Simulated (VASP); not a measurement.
Here is a VASP 6.6.1 calculation.

INCAR

```
SYSTEM = TlC4F5
ALGO     = Normal         ! electronic algorithm
EDIFF    = 1E-6           ! SCF threshold, eV
ENCUT    = 1010           ! plane-wave cutoff, eV
GGA      = PE             ! functional
GGA_COMPAT= .FALSE.      
ISIF     = 2              ! what is computed and relaxed
ISMEAR   = 0              ! smearing method
LASPH    = .TRUE.         ! aspherical terms in the spheres
LCHARG   = .FALSE.        ! write CHGCAR
LREAL    = .FALSE.        ! projectors in reciprocal space
LWAVE    = .FALSE.        ! write WAVECAR
NBANDS   = 43             ! bands
NELM     = 120            ! most SCF steps
PREC     = Accurate       ! precision mode
SIGMA    = 0.1            ! smearing width, eV
```

File KPOINTS:

```
k-points
0
G
  3 3 3
  0 0 0
```

The input POSCAR:

```
TlC4F5
1.0
    5.0406820000     -0.0043730000      0.0734790000
   -1.7252050000      5.5165690000      0.0725880000
   -2.0670230000     -2.2514910000      5.5513900000
Tl C F
1 4 5
Direct
   -0.0035288843      0.9918942625      0.9962405232
    0.1867526044      0.1029121121      0.7694239499
    0.7783948059      0.8481844327      0.1946048317
    0.1955894007      0.3358678009      0.7342705727
    0.8249625346      0.6517947776      0.2575032737
    0.4190782545      0.0202677016      0.7640472669
    0.6080578343      1.0133581144      0.2457078100
    0.3932681249      0.4420118864      0.6410535546
    0.6973038765      0.5980160180      0.4077099648
   -0.0411092155      0.4081680148      0.7472882583
```

Potentials or basis: VASP PAW PBE potentials, release 64 (Tl_d, C_h, F_h).

Run with:

```sh
$ cat potpaw_PBE.64/Tl_d/POTCAR potpaw_PBE.64/C_h/POTCAR potpaw_PBE.64/F_h/POTCAR > POTCAR
$ mpirun -np 1 vasp_std > vasp.out
```

Q: What does it give for the largest force?

A: 2.962 eV/Å.

Q: What does it give for the pressure?

A: -2.8 GPa.

Stress tensor (GPa, compression positive):
```
-7.83  4.35 -0.40
 4.35 -2.90 -1.44
-0.40 -1.44  2.18
```

Caveat: the k points lie up to 0.47 Å⁻¹ apart.

Run time: the PBE single point behind this (10 atoms in its input) took 4.5 min of wall time on one MPI rank of Intel Xeon Platinum 8488C (Sapphire Rapids). The host was shared with other jobs, which can slow a run.
